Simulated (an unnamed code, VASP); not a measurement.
# One calculation of MnF2, two programs

```
Mn F
1.0
     4.93755    0.00000    0.00000
     0.00000    4.93755    0.00000
     0.00000    0.00000    3.35004
Mn F
2 4
Direct
  0.50000 0.50000 0.50000
  0.00000 0.00000 0.00000
  0.69477 0.69477 0.00000
  0.80523 0.19477 0.50000
  0.30523 0.30523 0.00000
  0.19477 0.80523 0.50000
```

Alike in both runs: task single point; functional PBE; k mesh 6 × 6 × 8; occupations gaussian, width 0.02 eV; collinear spin; Hubbard terms Mn d U = 3.9 eV.

```csv
,VASP,unnamed code
version,VASP 6.6.1,unnamed code
potentials or method,"VASP PAW PBE potentials, release 64 (Mn_pv, F)","scalar-relativistic, plane waves, PAW"
plane-wave cutoff (eV),520,420
valence electrons in the cell,54,58
```

|  | VASP | unnamed code | unnamed code less VASP |
| --- | --- | --- | --- |
| gap on the k mesh at the Fermi level (eV) | 2.47 | 2.51 | +0.038 |
| least direct gap on the mesh (eV) | 2.47 | 2.51 | +0.038 |
| pressure (GPa) | 1.1 | 2.0 | +0.89 |
| traceless stress, the component that is largest in VASP (GPa) | -0.12 | 0.05 | +0.163 |
| rms of the force components (eV/Å) | 0.004 | 0.004 | +0.0006 |
| net moment per atom (μB) | 1.67 | 1.67 | 0.000 |
| size of the moment on the site where the two differ most (μB) | 4.69 | 4.27 | -0.425 |

Site moments also hang on the region over which each program counts them. The programs project onto different local orbitals, so the same U acts differently, and such runs can settle in different states. Atom by atom the forces differ by 0.001 eV/Å (rms over components). VASP's potentials hold 54 valence electrons a cell and the unnamed code's 58, so a difference there can come from the potentials and not from the codes. The unnamed code's warnings: saved state not lowest, stability check not made.

Run times:

|  | VASP | unnamed code |
| --- | --- | --- |
| wall time | not given | 33 s |
| run on | 1 core | 1 thread |
| processor | Intel Xeon Platinum 8259CL (Skylake/Cascade Lake) | Arm Neoverse V2 |
| launch command | `mpirun -np 1 vasp_std > vasp.out` | `dft run input.yaml --threads 1 --pin off --max-ram 2560MiB --backend cpu --events-out ev --progress --plain --runs-dir out` |

Each run was timed once on a shared host, so it is rough. A time includes anything else that the run computed. The unnamed code was a development build. These times show the scale of the cost.
